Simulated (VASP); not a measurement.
# Ho3O (Pm-3n) in VASP: notebook

Ho3O is run at these levels: PBE; tasks: single point.

All numbers are computed with VASP 6.6.1; they aren't measurements. Logs are shortened: lines on timing, memory, paths and dates and some standing lists are left out, and cuts for length are marked.

## (1) The cell of the first run

It takes space group Pm-3n (No. 223, cubic). The conventional cell has a = 5.742 Å, b = 5.742 Å, c = 5.742 Å, α = 90.00°, β = 90.00°, γ = 90.00°. Ho (site symmetry -4m2) has 10 Ho at 2.87 to 3.52 Å and 4 O at 3.21 Å within 3.8 Å. Within 4.2 Å of O (site symmetry m-3) lie 12 Ho at 3.21 Å.

The cell was built from a structure type or drawn by symmetry, and may not be a known phase.

## (2) Single point, PBE

File INCAR:

```
SYSTEM = Ho3O
  PREC = Accurate
  ENCUT = 600
  EDIFF = 1E-6
  ISMEAR = 0
  SIGMA = 0.1
  LREAL = .False.
  LASPH = .True.
  NELM = 200
  ALGO = Normal
  ISIF = 2
  LWAVE = .False.
  LCHARG = .False.
  GGA = PE
  NBANDS = 43
  GGA_COMPAT = .False.
  LMAXMIX = 6
```

File KPOINTS:

```
regular mesh
0
Gamma
  4 4 4
  0 0 0
```

File POSCAR:

```
Ho3O
1.0
    5.7417854700      0.0000000000      0.0000000000
    0.0000000000      5.7417854700      0.0000000000
    0.0000000000      0.0000000000      5.7417854700
Ho O
6 2
Direct
    0.5000000000      0.2500000000      0.0000000000
    0.5000000000      0.7500000000      0.0000000000
    0.2500000000      0.0000000000      0.5000000000
    0.7500000000      0.0000000000      0.5000000000
    0.0000000000      0.5000000000      0.2500000000
    0.0000000000      0.5000000000      0.7500000000
    0.5000000000      0.5000000000      0.5000000000
    0.0000000000      0.0000000000      0.0000000000
```

Potentials or basis: VASP PAW PBE potentials, release 64 (Ho_3, O), 4f in core.

Command:

```sh
cat potpaw_PBE.64/Ho_3/POTCAR potpaw_PBE.64/O/POTCAR > POTCAR
mpirun -np 1 vasp_std > vasp.out
```

OUTCAR:

```text
SYSTEM = Ho3O
   PREC = Accurate
   ENCUT = 600
   EDIFF = 1E-6
   ISMEAR = 0
   LREAL = .False.
   LASPH = .True.
   NELM = 200
   ISIF = 2
   GGA = PE

 ion  position               nearest neighbor table
   1  0.500  0.250  0.000-   2 2.87   2 2.87   4 3.52   3 3.52   4 3.52   3 3.52   6 3.52   5 3.52
                             5 3.52   6 3.52
   2  0.500  0.750  0.000-   1 2.87   1 2.87   4 3.52   3 3.52   4 3.52   3 3.52   6 3.52   5 3.52
                             5 3.52   6 3.52
   3  0.250  0.000  0.500-   4 2.87   4 2.87   1 3.52   1 3.52   2 3.52   2 3.52   6 3.52   5 3.52
                             6 3.52   5 3.52
   4  0.750  0.000  0.500-   3 2.87   3 2.87   1 3.52   1 3.52   2 3.52   2 3.52   6 3.52   5 3.52
                             6 3.52   5 3.52
   5  0.000  0.500  0.250-   6 2.87   6 2.87   3 3.52   4 3.52   1 3.52   2 3.52   3 3.52   4 3.52
                             1 3.52   2 3.52
   6  0.000  0.500  0.750-   5 2.87   5 2.87   3 3.52   4 3.52   1 3.52   2 3.52   3 3.52   4 3.52
                             1 3.52   2 3.52
   7  0.500  0.500  0.500-
   8  0.000  0.000  0.000-

  LATTYP: Found a simple cubic cell.
 ALAT       =     5.7417854700

  Lattice vectors:

 A1 = (   5.7417854700,   0.0000000000,   0.0000000000)
 A2 = (   0.0000000000,   5.7417854700,   0.0000000000)
 A3 = (   0.0000000000,   0.0000000000,   5.7417854700)

Analysis of symmetry for initial positions (statically):
=====================================================================
 Subroutine PRICEL returns:
 Original cell was already a primitive cell.

 Routine SETGRP: Setting up the symmetry group for a
 simple cubic supercell.

 Subroutine GETGRP returns: Found 48 space group operations
 (whereof 24 operations were pure point group operations)
 out of a pool of 48 trial point group operations.

The static configuration has the point symmetry T_h .
 The point group associated with its full space group is O_h .

Analysis of symmetry for dynamics (positions and initial velocities):
=====================================================================
 Subroutine PRICEL returns:
 Original cell was already a primitive cell.

 Routine SETGRP: Setting up the symmetry group for a
 simple cubic supercell.

 Subroutine GETGRP returns: Found 48 space group operations
 (whereof 24 operations were pure point group operations)
 out of a pool of 48 trial point group operations.

The dynamic configuration has the point symmetry T_h .
 The point group associated with its full space group is O_h .

 Subroutine INISYM returns: Found 48 space group operations
 (whereof 24 operations are pure point group operations),
 and found     1 'primitive' translations

----------------------------------------------------------------------------------------

                                     Primitive cell

  volume of cell :     189.2958

  direct lattice vectors                    reciprocal lattice vectors
     5.741785470  0.000000000  0.000000000     0.174161854  0.000000000  0.000000000
     0.000000000  5.741785470  0.000000000     0.000000000  0.174161854  0.000000000
     0.000000000  0.000000000  5.741785470     0.000000000  0.000000000  0.174161854

  length of vectors
     5.741785470  5.741785470  5.741785470     0.174161854  0.174161854  0.174161854

  position of ions in fractional coordinates (direct lattice)
     0.500000000  0.250000000  0.000000000
     0.500000000  0.750000000  0.000000000
     0.250000000  0.000000000  0.500000000
     0.750000000  0.000000000  0.500000000
     0.000000000  0.500000000  0.250000000
     0.000000000  0.500000000  0.750000000
     0.500000000  0.500000000  0.500000000
     0.000000000  0.000000000  0.000000000

  ion indices of the primitive-cell ions
   primitive index   ion index
                 1           1
                 2           2
                 3           3
                 4           4
                 5           5
                 6           6
                 7           7
                 8           8

----------------------------------------------------------------------------------------

 KPOINTS: regular mesh

Automatic generation of k-mesh.
 Grid dimensions read from file:
 generate k-points for:    4    4    4

 Generating k-lattice:

  Cartesian coordinates                     Fractional coordinates (reciprocal lattice)
     0.043540463  0.000000000  0.000000000     0.250000000  0.000000000  0.000000000
     0.000000000  0.043540463  0.000000000     0.000000000  0.250000000  0.000000000
     0.000000000  0.000000000  0.043540463     0.000000000  0.000000000  0.250000000

  Length of vectors
     0.043540463  0.043540463  0.043540463

  Shift w.r.t. Gamma in fractional coordinates (k-lattice)
     0.000000000  0.000000000  0.000000000

 Subroutine IBZKPT returns following result:
 ===========================================

 Found     10 irreducible k-points:

 Following reciprocal coordinates:
            Coordinates               Weight
  0.000000  0.000000  0.000000      1.000000
  0.250000  0.000000  0.000000      6.000000
  0.500000  0.000000  0.000000      3.000000
  0.250000  0.250000  0.000000     12.000000
  0.500000  0.250000  0.000000     12.000000
  0.500000  0.500000  0.000000      3.000000
  0.250000  0.250000  0.250000      8.000000
  0.500000  0.250000  0.250000     12.000000
  0.500000  0.500000  0.250000      6.000000
  0.500000  0.500000  0.500000      1.000000
   k-points           NKPTS =     10   k-points in BZ     NKDIM =     10   number of bands    NBANDS=     43
   number of dos      NEDOS =    301   number of ions     NIONS =      8
   total plane-waves  NPLWV = 110592
   dimension x,y,z NGX =    48 NGY =   48 NGZ =   48
   dimension x,y,z NGXF=    96 NGYF=   96 NGZF=   96
   ions per type =               6   2
   NGX,Y,Z   is equivalent  to a cutoff of  13.90, 13.90, 13.90 a.u.
   NGXF,Y,Z  is equivalent  to a cutoff of  27.80, 27.80, 27.80 a.u.
 SYSTEM =  Ho3O
   PREC   = accura    normal or accurate (medium, high low for compatibility)
   ISTART =      0    job   : 0-new  1-cont  2-samecut
   ICHARG =      2    charge: 1-file 2-atom 10-const
   ISPIN  =      1    spin polarized calculation?
   LNONCOLLINEAR =      F non collinear calculations
   LSORBIT =      F    spin-orbit coupling
   LASPH  =      T    aspherical Exc in radial PAW
   ENCUT  =  600.0 eV  44.10 Ry    6.64 a.u.  11.47 11.47 11.47*2*pi/ulx,y,z
   NELM   =    200;   NELMIN=  2; NELMDL= -5     # of ELM steps
   EDIFF  = 0.1E-05   stopping-criterion for ELM
   LREAL  =      F    real-space projection
   EDIFFG = 0.1E-04   stopping-criterion for IOM
   NSW    =      0    number of steps for IOM
   IBRION =     -1    ionic relax: 0-MD 1-quasi-New 2-CG
   NFREE  =      0    steps in history (QN), initial steepest desc. (CG)
   ISIF   =      2    stress and relaxation
   ISYM   =      2    0-nonsym 1-usesym 2-fastsym
   POTIM  = 0.5000    time-step for ionic-motion
   TEBEG  =    0.0;   TEEND  =   0.0 temperature during run
   PSTRESS=    0.0 pullay stress
   NELECT =      66.0000    total number of electrons
   NUPDOWN=      -1.0000    fix difference up-down
   EMIN   =  10.00;   EMAX   =-10.00  energy-range for DOS
   EFERMI =   0.00;   METHOD = LEGACY
   ISMEAR =     0;   SIGMA  =   0.10  broadening in eV -4-tet -1-fermi 0-gaus
   EFERMI_NEDOS =   21; number of points for ismear=-14 and -15
   IALGO  =     38    algorithm
   IMIX   =      4    mixing-type and parameters
     AMIX     =   0.40;   BMIX     =  1.00
     AMIX_MAG =   1.60;   BMIX_MAG =  1.00
  volume/ion in A,a.u.               =      23.66       159.68
  Fermi-wavevector in a.u.,A,eV,Ry     =   1.152239  2.177416 18.063834  1.327654
  Thomas-Fermi vector in A             =   2.288891
   LORBIT       =      0    0 simple, 1 ext, 2 COOP (PROOUT), +10 PAW based schemes
   GGA     = PE    functional components
   LHFCALC =     F    Hartree Fock is set to
   AEXX    =    0.0000 exact exchange contribution
   IVDW    =     0    specifies the selected vdW correction
   LEPSILON=     F    determine dielectric tensor
   LRPA    =     F    only Hartree local field effects (RPA)
 non-spin polarized calculation
 Gauss-broadening in eV      SIGMA  =   0.10
  energy-cutoff  :      600.00
  volume of cell :      189.30
 maximum number of plane-waves:      6382
 NGX is ok and might be reduce to    48
   NGX = 23   NGY = 23   NGZ = 23

 number of electron      66.0000008 magnetization

 Free energy of the ion-electron system (eV)
  ---------------------------------------------------
  ext. energy  EPLUGINS =         0.00000000
  ---------------------------------------------------
  free energy    TOTEN  =       -36.82635839 eV

  energy without entropy =      -36.77040468  energy(sigma->0) =      -36.79838153

 E-fermi :   3.3672     XC(G=0): -10.1999

 val. band max:        3.3393730263   @ k =   0.2500   0.0000   0.0000
 cond. band min:       3.3731835992   @ k =   0.2500   0.2500   0.2500
 fundamental gap:      0.0338105729
 Fermi energy:         3.3671985669

 k-point     1 :       0.0000    0.0000    0.0000
  band No.  band energies     occupation
      1     -21.7876      2.00000
      2     -21.7876      2.00000
      3     -21.6122      2.00000
      4     -21.0226      2.00000
      5     -21.0226      2.00000
      6     -21.0226      2.00000
[... 35 lines left out ...]
     42       5.1951      0.00000
     43       5.3732      0.00000

 k-point     2 :       0.2500    0.0000    0.0000
  band No.  band energies     occupation
      1     -21.7775      2.00000
      2     -21.7230      2.00000
      3     -21.4566      2.00000
      4     -21.0161      2.00000
      5     -21.0161      2.00000
      6     -20.9513      2.00000
[... 35 lines left out ...]
     42       5.2364      0.00000
     43       5.4994      0.00000

 k-point     3 :       0.5000    0.0000    0.0000
  band No.  band energies     occupation
      1     -21.7486      2.00000
      2     -21.7486      2.00000
      3     -21.0105      2.00000
      4     -21.0105      2.00000
      5     -20.8507      2.00000
      6     -20.8507      2.00000
[... 35 lines left out ...]
     42       5.3452      0.00000
     43       6.0927      0.00000

 k-point     4 :       0.2500    0.2500    0.0000
  band No.  band energies     occupation
      1     -21.7527      2.00000
      2     -21.5449      2.00000
      3     -21.4313      2.00000
      4     -20.9941      2.00000
      5     -20.9532      2.00000
      6     -20.9461      2.00000
[... 35 lines left out ...]
     42       5.5258      0.00000
     43       5.6636      0.00000

 k-point     5 :       0.5000    0.2500    0.0000
  band No.  band energies     occupation
      1     -21.7510      2.00000
      2     -21.5061      2.00000
      3     -20.9945      2.00000
      4     -20.9697      2.00000
      5     -20.8491      2.00000
      6     -20.8419      2.00000
[... 35 lines left out ...]
     42       5.6179      0.00000
     43       5.6497      0.00000

 k-point     6 :       0.5000    0.5000    0.0000
  band No.  band energies     occupation
      1     -21.7533      2.00000
      2     -20.9803      2.00000
      3     -20.9803      2.00000
      4     -20.9190      2.00000
      5     -20.9035      2.00000
      6     -20.7935      2.00000
[... 35 lines left out ...]
     42       5.7099      0.00000
     43       5.8190      0.00000

 k-point     7 :       0.2500    0.2500    0.2500
  band No.  band energies     occupation
      1     -21.5350      2.00000
      2     -21.5350      2.00000
      3     -21.4304      2.00000
      4     -20.9505      2.00000
      5     -20.9233      2.00000
      6     -20.9233      2.00000
[... 35 lines left out ...]
     42       5.4259      0.00000
     43       5.4355      0.00000

 k-point     8 :       0.5000    0.2500    0.2500
  band No.  band energies     occupation
      1     -21.5084      2.00000
      2     -21.5084      2.00000
      3     -20.9660      2.00000
      4     -20.9660      2.00000
      5     -20.8596      2.00000
      6     -20.8596      2.00000
[... 35 lines left out ...]
     42       5.2668      0.00000
     43       5.7272      0.00000

 k-point     9 :       0.5000    0.5000    0.2500
  band No.  band energies     occupation
      1     -21.5106      2.00000
      2     -20.9654      2.00000
      3     -20.9654      2.00000
      4     -20.9209      2.00000
      5     -20.9156      2.00000
      6     -20.8722      2.00000
[... 35 lines left out ...]
     42       5.2586      0.00000
     43       5.5211      0.00000

 k-point    10 :       0.5000    0.5000    0.5000
  band No.  band energies     occupation
      1     -20.9393      2.00000
      2     -20.9393      2.00000
      3     -20.9229      2.00000
      4     -20.9229      2.00000
      5     -20.9229      2.00000
      6     -20.9229      2.00000
[... 35 lines left out ...]
     42       5.1397      0.00000
     43       5.1404      0.00000

------------------------ aborting loop because EDIFF is reached ----------------------------------------

  FORCE on cell =-STRESS in cart. coord.  units (eV):
  Direction    XX          YY          ZZ          XY          YZ          ZX
  --------------------------------------------------------------------------------------
  -------------------------------------------------------------------------------------
  Total        1.1821804      1.1821804      1.1821804     -0.0000000      0.0000000      0.0000000
  in kB       10.0058373     10.0058373     10.0058373     -0.0000000      0.0000000      0.0000000
  external PRESSURE =      10.0058373 kB  Pullay stress =       0.0000000 kB

 VOLUME and BASIS-vectors are now :
 -----------------------------------------------------------------------------
  energy-cutoff  :      600.00
  volume of cell :      189.30
      direct lattice vectors                 reciprocal lattice vectors
     5.741785470  0.000000000  0.000000000     0.174161854  0.000000000  0.000000000
     0.000000000  5.741785470  0.000000000     0.000000000  0.174161854  0.000000000
     0.000000000  0.000000000  5.741785470     0.000000000  0.000000000  0.174161854

 POSITION                                       TOTAL-FORCE (eV/Angst)
 -----------------------------------------------------------------------------------
      2.87089      1.43545      0.00000         0.000000     -0.000000     -0.000000
      2.87089      4.30634      0.00000        -0.000000      0.000000      0.000000
      1.43545      0.00000      2.87089        -0.000000      0.000000      0.000000
      4.30634      0.00000      2.87089         0.000000     -0.000000     -0.000000
      0.00000      2.87089      1.43545         0.000000      0.000000     -0.000000
      0.00000      2.87089      4.30634        -0.000000      0.000000      0.000000
      2.87089      2.87089      2.87089         0.000000     -0.000000      0.000000
      0.00000      0.00000      0.00000         0.000000     -0.000000      0.000000
 -----------------------------------------------------------------------------------
    total drift:                                0.000000     -0.000000      0.000000

  FREE ENERGIE OF THE ION-ELECTRON SYSTEM (eV)
  ---------------------------------------------------
  free  energy   TOTEN  =       -36.8263583869 eV

  energy  without entropy=      -36.7704046807  energy(sigma->0) =      -36.79838153
```

Wall time 82 s (1 thread of Intel Xeon Platinum 8488C (Sapphire Rapids), shared host); peak memory 0.36 GiB.

Results:

| Quantity | Value |
| --- | --- |
| Free energy | -36.8264 eV |
| Pressure | 1.0 GPa |
| Band gap on the k mesh | zero (bands 33 and 34 overlap by 1.05 eV) |

Caveat: spin-orbit coupling is left out, which moves the levels of the heavy elements; the 4f electrons are frozen in the core, so they carry no moment and show no levels; the run has no spin polarisation. With open d or f shells a metallic result of PBE can be an artefact of self-interaction; +U or a hybrid may open a gap.

## (3) Single point, PBE

This run uses another cell than the first one, of 23.80 Å³/atom.

File INCAR:

```
PREC     = Accurate       # precision mode
ENCUT    = 600            # plane-wave cutoff, eV
EDIFF    = 1E-6           # SCF threshold, eV
ISMEAR   = 0              # smearing method
SIGMA    = 0.1            # smearing width, eV
LREAL    = F              # projectors in reciprocal space
LASPH    = T              # aspherical terms in the spheres
NELM     = 200            # most SCF steps
ALGO     = Normal         # electronic algorithm
ISIF     = 2              # what is computed and relaxed
LWAVE    = F              # write WAVECAR
LCHARG   = T              # write CHGCAR
GGA      = PE             # functional
LELF     = T              # ELF
LVHAR    = T            
NBANDS   = 43             # bands
GGA_COMPAT= F            
LMAXMIX  = 6              # l up to which the mixer works
```

File KPOINTS:

```
regular mesh
0
Gamma
  8 8 8
```

POSCAR: that of step 2 with these lines changed.

```diff
@@ -2,5 +2,5 @@
 1.0
-    5.7417854700      0.0000000000      0.0000000000
-    0.0000000000      5.7417854700      0.0000000000
-    0.0000000000      0.0000000000      5.7417854700
+    5.7532503105      0.0000000000      0.0000000000
+    0.0000000000      5.7532503105      0.0000000000
+    0.0000000000      0.0000000000      5.7532503105
 Ho O
```

Potentials or basis: VASP PAW PBE potentials, release 64 (Ho_3, O), 4f in core.

Command:

```sh
cat potpaw_PBE.64/Ho_3/POTCAR potpaw_PBE.64/O/POTCAR > POTCAR
mpirun -np 1 vasp_std > vasp.out
```

Wall time 4.4 min (1 thread of Intel Xeon Platinum 8488C (Sapphire Rapids), shared host); peak memory 0.49 GiB.

Results (log left out):

| Item | Value |
| --- | --- |
| Free energy | -36.8818 eV |
| Pressure | 0.6 GPa |
| Band gap on the k mesh | zero (bands 33 and 34 overlap by 1.08 eV) |

Levels at points of the mesh, in eV from the Fermi level:
```tsv
k point	band 30	band 31	band 32	band 33	band 34	band 35	band 36	band 37
(0.00, 0.00, 0.00)	-1.12	-1.12	-1.12	-0.34	0.12	0.83	0.83	0.83
(0.50, 0.00, 0.00)	-1.20	-0.83	-0.83	0.00	0.00	0.04	0.04	0.59
(0.50, 0.50, 0.00)	-0.98	-0.44	-0.31	0.01	0.01	0.10	0.41	0.54
(0.50, 0.50, 0.50)	-0.82	-0.82	-0.82	0.97	0.97	0.97	0.97	0.97
```

Caveat: spin-orbit coupling is left out, which moves the levels of the heavy elements; the 4f electrons are frozen in the core, so they carry no moment and show no levels; the run has no spin polarisation. Spin polarisation is off, so any magnetic state and its effect on volume and gap are missing.
